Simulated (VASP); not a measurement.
# PbSe (Fm-3m) in VASP: further runs

PbSe is run at these levels: PBE; tasks: single point, relaxation of cell and atoms.

Everything below comes from runs of VASP 6.6.1. Logs are shortened: lines on timing, memory, paths and dates and some standing lists are left out, and cuts for length are marked.

### 1 The cell of the first run

The structure is cubic, space group Fm-3m (No. 225). The conventional cell has a = 6.217 Å, b = 6.217 Å, c = 6.217 Å, α = 90.00°, β = 90.00°, γ = 90.00°. Pb (site symmetry m-3m) has 6 Se at 3.11 Å within 4.1 Å. Within 4.1 Å of Se (site symmetry m-3m) lie 6 Pb at 3.11 Å.

### 2 Single point, PBE

INCAR

```
PREC = Accurate
ENCUT = 500
EDIFF = 1E-6
ISMEAR = 0
SIGMA = 0.01
LREAL = F
LASPH = T
NELM = 120
ALGO = Normal
ISIF = 2
LWAVE = F
LCHARG = F
GGA = PE
NBANDS = 17
GGA_COMPAT = F
```

KPOINTS

```
regular mesh
0
Gamma
  8 8 8
```

POSCAR

```
PbSe
1.0
    0.0000000000      3.1086998546      3.1086998546
    3.1086998546      0.0000000000      3.1086998546
    3.1086998546      3.1086998546      0.0000000000
Pb Se
1 1
Direct
    0.0000000000      0.0000000000      0.0000000000
    0.5000000000      0.5000000000      0.5000000000
```

Potentials or basis: VASP PAW PBE potentials, release 64 (Pb_d, Se).

On the command line:

```
$ cat potpaw_PBE.64/Pb_d/POTCAR potpaw_PBE.64/Se/POTCAR > POTCAR
$ mpirun -np 1 vasp_std > vasp.out
```

OUTCAR:

```text
PREC = Accurate
   ENCUT = 500
   EDIFF = 1E-6
   ISMEAR = 0
   LREAL = F
   LASPH = T
   NELM = 120
   ISIF = 2
   GGA = PE

 ion  position               nearest neighbor table
   1  0.000  0.000  0.000-   2 3.11   2 3.11   2 3.11   2 3.11   2 3.11   2 3.11
   2  0.500  0.500  0.500-   1 3.11   1 3.11   1 3.11   1 3.11   1 3.11   1 3.11

  LATTYP: Found a face centered cubic cell.
 ALAT       =     6.2173997092

  Lattice vectors:

 A1 = (   0.0000000000,   3.1086998546,   3.1086998546)
 A2 = (   3.1086998546,   0.0000000000,   3.1086998546)
 A3 = (   3.1086998546,   3.1086998546,   0.0000000000)

Analysis of symmetry for initial positions (statically):
=====================================================================
 Subroutine PRICEL returns:
 Original cell was already a primitive cell.

 Routine SETGRP: Setting up the symmetry group for a
 face centered cubic supercell.

 Subroutine GETGRP returns: Found 48 space group operations
 (whereof 48 operations were pure point group operations)
 out of a pool of 48 trial point group operations.

The static configuration has the point symmetry O_h .

Analysis of symmetry for dynamics (positions and initial velocities):
=====================================================================
 Subroutine PRICEL returns:
 Original cell was already a primitive cell.

 Routine SETGRP: Setting up the symmetry group for a
 face centered cubic supercell.

 Subroutine GETGRP returns: Found 48 space group operations
 (whereof 48 operations were pure point group operations)
 out of a pool of 48 trial point group operations.

The dynamic configuration has the point symmetry O_h .

 Subroutine INISYM returns: Found 48 space group operations
 (whereof 48 operations are pure point group operations),
 and found     1 'primitive' translations

----------------------------------------------------------------------------------------

                                     Primitive cell

  volume of cell :      60.0850

  direct lattice vectors                    reciprocal lattice vectors
     0.000000000  3.108699855  3.108699855    -0.160838943  0.160838943  0.160838943
     3.108699855  0.000000000  3.108699855     0.160838943 -0.160838943  0.160838943
     3.108699855  3.108699855  0.000000000     0.160838943  0.160838943 -0.160838943

  length of vectors
     4.396365496  4.396365496  4.396365496     0.278581222  0.278581222  0.278581222

  position of ions in fractional coordinates (direct lattice)
     0.000000000  0.000000000  0.000000000
     0.500000000  0.500000000  0.500000000

  ion indices of the primitive-cell ions
   primitive index   ion index
                 1           1
                 2           2

----------------------------------------------------------------------------------------

 KPOINTS: regular mesh

Automatic generation of k-mesh.
 Grid dimensions read from file:
 generate k-points for:    8    8    8

 Generating k-lattice:

  Cartesian coordinates                     Fractional coordinates (reciprocal lattice)
    -0.020104868  0.020104868  0.020104868     0.125000000  0.000000000  0.000000000
     0.020104868 -0.020104868  0.020104868     0.000000000  0.125000000  0.000000000
     0.020104868  0.020104868 -0.020104868     0.000000000  0.000000000  0.125000000

  Length of vectors
     0.034822653  0.034822653  0.034822653

  Shift w.r.t. Gamma in fractional coordinates (k-lattice)
     0.000000000  0.000000000  0.000000000

 Subroutine IBZKPT returns following result:
 ===========================================

 Found     29 irreducible k-points:

 Following reciprocal coordinates:
            Coordinates               Weight
  0.000000  0.000000  0.000000      1.000000
  0.125000  0.000000  0.000000      8.000000
  0.250000  0.000000  0.000000      8.000000
  0.375000  0.000000  0.000000      8.000000
  0.500000  0.000000  0.000000      4.000000
  0.125000  0.125000  0.000000      6.000000
[... 16 lines left out ...]
  0.500000  0.250000  0.125000     48.000000
 -0.375000  0.250000  0.125000     24.000000
 [... further k-points ...]
   k-points           NKPTS =     29   k-points in BZ     NKDIM =     29   number of bands    NBANDS=     17
   number of dos      NEDOS =    301   number of ions     NIONS =      2
   total plane-waves  NPLWV =  32768
   dimension x,y,z NGX =    32 NGY =   32 NGZ =   32
   dimension x,y,z NGXF=    64 NGYF=   64 NGZF=   64
   ions per type =               1   1
   NGX,Y,Z   is equivalent  to a cutoff of  12.10, 12.10, 12.10 a.u.
   NGXF,Y,Z  is equivalent  to a cutoff of  24.20, 24.20, 24.20 a.u.
 SYSTEM =  unknown system
   PREC   = accura    normal or accurate (medium, high low for compatibility)
   ISTART =      0    job   : 0-new  1-cont  2-samecut
   ICHARG =      2    charge: 1-file 2-atom 10-const
   ISPIN  =      1    spin polarized calculation?
   LNONCOLLINEAR =      F non collinear calculations
   LSORBIT =      F    spin-orbit coupling
   LASPH  =      T    aspherical Exc in radial PAW
   ENCUT  =  500.0 eV  36.75 Ry    6.06 a.u.   8.02  8.02  8.02*2*pi/ulx,y,z
   NELM   =    120;   NELMIN=  2; NELMDL= -5     # of ELM steps
   EDIFF  = 0.1E-05   stopping-criterion for ELM
   LREAL  =      F    real-space projection
   EDIFFG = 0.1E-04   stopping-criterion for IOM
   NSW    =      0    number of steps for IOM
   IBRION =     -1    ionic relax: 0-MD 1-quasi-New 2-CG
   NFREE  =      0    steps in history (QN), initial steepest desc. (CG)
   ISIF   =      2    stress and relaxation
   ISYM   =      2    0-nonsym 1-usesym 2-fastsym
   POTIM  = 0.5000    time-step for ionic-motion
   TEBEG  =    0.0;   TEEND  =   0.0 temperature during run
   PSTRESS=    0.0 pullay stress
   NELECT =      20.0000    total number of electrons
   NUPDOWN=      -1.0000    fix difference up-down
   EMIN   =  10.00;   EMAX   =-10.00  energy-range for DOS
   EFERMI =   0.00;   METHOD = LEGACY
   ISMEAR =     0;   SIGMA  =   0.01  broadening in eV -4-tet -1-fermi 0-gaus
   EFERMI_NEDOS =   21; number of points for ismear=-14 and -15
   IALGO  =     38    algorithm
   IMIX   =      4    mixing-type and parameters
     AMIX     =   0.40;   BMIX     =  1.00
     AMIX_MAG =   1.60;   BMIX_MAG =  1.00
  volume/ion in A,a.u.               =      30.04       202.74
  Fermi-wavevector in a.u.,A,eV,Ry     =   1.134565  2.144017 17.513932  1.287238
  Thomas-Fermi vector in A             =   2.271269
   LORBIT       =      0    0 simple, 1 ext, 2 COOP (PROOUT), +10 PAW based schemes
   GGA     = PE    functional components
   LHFCALC =     F    Hartree Fock is set to
   AEXX    =    0.0000 exact exchange contribution
   IVDW    =     0    specifies the selected vdW correction
   LEPSILON=     F    determine dielectric tensor
   LRPA    =     F    only Hartree local field effects (RPA)
 non-spin polarized calculation
 Gauss-broadening in eV      SIGMA  =   0.01
  energy-cutoff  :      500.00
  volume of cell :       60.09
 maximum number of plane-waves:      1540
   NGX = 17   NGY = 17   NGZ = 17

 number of electron      19.9999995 magnetization

 Free energy of the ion-electron system (eV)
  ---------------------------------------------------
  ext. energy  EPLUGINS =         0.00000000
  ---------------------------------------------------
  free energy    TOTEN  =        -8.19877377 eV

  energy without entropy =       -8.19877377  energy(sigma->0) =       -8.19877377

 E-fermi :   4.5655     XC(G=0):  -9.3162

 val. band max:        4.4694415431   @ k =   0.5000   0.0000   0.0000
 cond. band min:       4.9068822614   @ k =   0.5000   0.0000   0.0000
 fundamental gap:      0.4374407183
 Fermi energy:         4.5654670459

 k-point     1 :       0.0000    0.0000    0.0000
  band No.  band energies     occupation
      1     -12.2642      2.00000
      2     -12.2642      2.00000
      3     -12.2642      2.00000
      4     -12.2580      2.00000
      5     -12.2580      2.00000
      6      -8.7061      2.00000
[... 9 lines left out ...]
     16      11.1188      0.00000
     17      12.6214      0.00000

 k-point     2 :       0.1250    0.0000    0.0000
  band No.  band energies     occupation
      1     -12.2636      2.00000
      2     -12.2633      2.00000
      3     -12.2633      2.00000
      4     -12.2578      2.00000
      5     -12.2578      2.00000
      6      -8.5976      2.00000
[... 9 lines left out ...]
     16      11.4453      0.00000
     17      13.6612      0.00000

 k-point     3 :       0.2500    0.0000    0.0000
  band No.  band energies     occupation
      1     -12.2691      2.00000
      2     -12.2691      2.00000
      3     -12.2624      2.00000
      4     -12.2493      2.00000
      5     -12.2493      2.00000
      6      -8.3017      2.00000
[... 9 lines left out ...]
     16      12.2850      0.00000
     17      15.4838      0.00000

 k-point     4 :       0.3750    0.0000    0.0000
  band No.  band energies     occupation
      1     -12.2758      2.00000
      2     -12.2758      2.00000
      3     -12.2614      2.00000
      4     -12.2397      2.00000
      5     -12.2397      2.00000
      6      -7.9341      2.00000
[... 9 lines left out ...]
     16      13.5487      0.00000
     17      15.7672      0.00000

 k-point     5 :       0.5000    0.0000    0.0000
  band No.  band energies     occupation
      1     -12.2786      2.00000
      2     -12.2786      2.00000
      3     -12.2610      2.00000
      4     -12.2357      2.00000
      5     -12.2357      2.00000
      6      -7.7474      2.00000
[... 9 lines left out ...]
     16      14.6838      0.00000
     17      14.6838      0.00000

 k-point     6 :       0.1250    0.1250    0.0000
  band No.  band energies     occupation
      1     -12.2663      2.00000
      2     -12.2660      2.00000
      3     -12.2590      2.00000
      4     -12.2590      2.00000
      5     -12.2557      2.00000
      6      -8.5603      2.00000
[... 9 lines left out ...]
     16      12.0479      0.00000
     17      13.1074      0.00000

 k-point     7 :       0.2500    0.1250    0.0000
  band No.  band energies     occupation
      1     -12.2762      2.00000
      2     -12.2662      2.00000
      3     -12.2607      2.00000
      4     -12.2529      2.00000
      5     -12.2476      2.00000
      6      -8.3240      2.00000
[... 9 lines left out ...]
     16      12.9250      0.00000
     17      14.3613      0.00000

 k-point     8 :       0.3750    0.1250    0.0000
  band No.  band energies     occupation
      1     -12.2851      2.00000
      2     -12.2671      2.00000
      3     -12.2626      2.00000
      4     -12.2464      2.00000
      5     -12.2383      2.00000
      6      -7.9726      2.00000
[... 9 lines left out ...]
     16      14.1081      0.00000
     17      15.6492      0.00000
[... 203 lines left out ...]
      1     -12.3442      2.00000
      2     -12.2747      2.00000
      3     -12.2466      2.00000
      4     -12.2314      2.00000
      5     -12.2295      2.00000
      6      -7.4927      2.00000
[... 9 lines left out ...]
     16      15.9023      0.00000
     17      16.1937      0.00000

 k-point    20 :      -0.3750    0.3750    0.0000
  band No.  band energies     occupation
      1     -12.3309      2.00000
      2     -12.2655      2.00000
      3     -12.2542      2.00000
      4     -12.2373      2.00000
      5     -12.2322      2.00000
      6      -7.4471      2.00000
[... 9 lines left out ...]
     16      14.6568      0.00000
     17      16.5947      0.00000

 k-point    21 :       0.5000    0.5000    0.0000
  band No.  band energies     occupation
      1     -12.3566      2.00000
      2     -12.2788      2.00000
      3     -12.2423      2.00000
      4     -12.2272      2.00000
      5     -12.2272      2.00000
      6      -7.4429      2.00000
[... 9 lines left out ...]
     16      15.8041      0.00000
     17      17.0970      0.00000

 k-point    22 :       0.3750    0.2500    0.1250
  band No.  band energies     occupation
      1     -12.2888      2.00000
      2     -12.2660      2.00000
      3     -12.2611      2.00000
      4     -12.2466      2.00000
      5     -12.2421      2.00000
      6      -8.0556      2.00000
[... 9 lines left out ...]
     16      13.9278      0.00000
     17      14.4815      0.00000

 k-point    23 :       0.5000    0.2500    0.1250
  band No.  band energies     occupation
      1     -12.2985      2.00000
      2     -12.2658      2.00000
      3     -12.2601      2.00000
      4     -12.2436      2.00000
      5     -12.2374      2.00000
      6      -7.7381      2.00000
[... 9 lines left out ...]
     16      14.4017      0.00000
     17      15.4404      0.00000

 k-point    24 :      -0.3750    0.2500    0.1250
  band No.  band energies     occupation
      1     -12.3020      2.00000
      2     -12.2682      2.00000
      3     -12.2545      2.00000
      4     -12.2467      2.00000
      5     -12.2344      2.00000
      6      -7.5853      2.00000
[... 9 lines left out ...]
     16      15.3241      0.00000
     17      15.3574      0.00000

 [... further k-points ...]

------------------------ aborting loop because EDIFF is reached ----------------------------------------

  FORCE on cell =-STRESS in cart. coord.  units (eV):
  Direction    XX          YY          ZZ          XY          YZ          ZX
  --------------------------------------------------------------------------------------
  -------------------------------------------------------------------------------------
  Total       -0.0061382     -0.0061382     -0.0061382     -0.0000000      0.0000000     -0.0000000
  in kB       -0.1636752     -0.1636752     -0.1636752     -0.0000000      0.0000000     -0.0000000
  external PRESSURE =      -0.1636752 kB  Pullay stress =       0.0000000 kB

 VOLUME and BASIS-vectors are now :
 -----------------------------------------------------------------------------
  energy-cutoff  :      500.00
  volume of cell :       60.09
      direct lattice vectors                 reciprocal lattice vectors
     0.000000000  3.108699855  3.108699855    -0.160838943  0.160838943  0.160838943
     3.108699855  0.000000000  3.108699855     0.160838943 -0.160838943  0.160838943
     3.108699855  3.108699855  0.000000000     0.160838943  0.160838943 -0.160838943

 POSITION                                       TOTAL-FORCE (eV/Angst)
 -----------------------------------------------------------------------------------
      0.00000      0.00000      0.00000        -0.000000      0.000000     -0.000000
      3.10870      3.10870      3.10870         0.000000     -0.000000      0.000000
 -----------------------------------------------------------------------------------
    total drift:                                0.000000     -0.000000     -0.000000

  FREE ENERGIE OF THE ION-ELECTRON SYSTEM (eV)
  ---------------------------------------------------
  free  energy   TOTEN  =        -8.1987737677 eV

  energy  without entropy=       -8.1987737677  energy(sigma->0) =       -8.19877377
```

Run time: 31 s. Hardware: 1 thread of Intel Xeon 8481C, shared host; peak memory 0.19 GiB.

What came out:

* Free energy: -8.1988 eV
* Pressure: 0.0 GPa
* Band gap on the k mesh: 0.44 eV

Caveat: spin-orbit coupling is left out, which moves the levels of the heavy elements.

### 3 Relaxation of cell and atoms, PBE

This run uses another cell than the first one, of 28.71 Å³/atom.

INCAR

```
PREC = Accurate
ENCUT = 500
EDIFF = 1E-7
ISMEAR = 0
SIGMA = 0.01
LREAL = F
LASPH = T
NELM = 120
ALGO = Normal
ISIF = 3
LWAVE = F
LCHARG = F
GGA = PE
IBRION = 2
NSW = 100
EDIFFG = -0.002
GGA_COMPAT = F
NELMIN = 4
```

KPOINTS is that of step 2.

POSCAR

```
PbSe
1.0
    0.0000000000      3.0620000000      3.0620000000
    3.0620000000      0.0000000000      3.0620000000
    3.0620000000      3.0620000000      0.0000000000
Pb Se
1 1
Direct
    0.0000000000      0.0000000000      0.0000000000
    0.5000000000      0.5000000000      0.5000000000
```

Potentials or basis: VASP PAW PBE potentials, release 64 (Pb_d, Se).

On the command line:

```
$ cat potpaw_PBE.64/Pb_d/POTCAR potpaw_PBE.64/Se/POTCAR > POTCAR
$ mpirun -np 1 vasp_std > vasp.out
```

Wall time 33 s (1 thread of Intel Xeon 8481C, shared host); peak memory 0.2 GiB.

Results (log left out):

```yaml
Free_energy: -8.1981 eV
Relaxed_volume: 30.04 Å³/atom
Relaxed_cell: a = 4.396 Å, b = 4.396 Å, c = 4.396 Å, α = 60.00°, β = 60.00°, γ = 60.00°
Space_group_after_relaxing_to_0.1_Å: Fm-3m (No. 225)
Energy_gained_by_relaxing: 9.3 meV/atom
Ionic_steps: 3
Pressure_after_relaxing: 0.0 GPa
Band_gap_on_the_k_mesh: 0.44 eV
```

The path:
| step | energy change (eV) | largest force (eV/Å) | pressure (GPa) | volume (Å³) |
| --- | --- | --- | --- | --- |
| 1 | 0.0000 | 0.0000 | 2.34 | 57.42 |
| 2 | -0.0168 | 0.0000 | -0.66 | 60.97 |
| 3 | -0.0186 | 0.0000 | 0.00 | 60.07 |

Final structure:
```
CELL_PARAMETERS angstrom
0.00000 3.10852 3.10852
3.10852 0.00000 3.10852
3.10852 3.10852 0.00000
ATOMIC_POSITIONS crystal
Pb 0.00000 0.00000 0.00000
Se 0.50000 0.50000 0.50000
```

Levels at points of the mesh, in eV from the valence-band top:
```
           k point  band 8  band 9  band 10  band 11  band 12  band 13
(0.00, 0.00, 0.00)   -1.64   -1.64    -1.64     4.64     4.64     4.64
(0.50, 0.00, 0.00)   -1.26   -1.26     0.00     0.44     1.83     1.83
(0.50, 0.50, 0.00)   -4.57   -2.91    -2.91     3.92     5.47     5.47
```

Caveat: spin-orbit coupling is left out, which moves the levels of the heavy elements. A k mesh can miss the band edges.
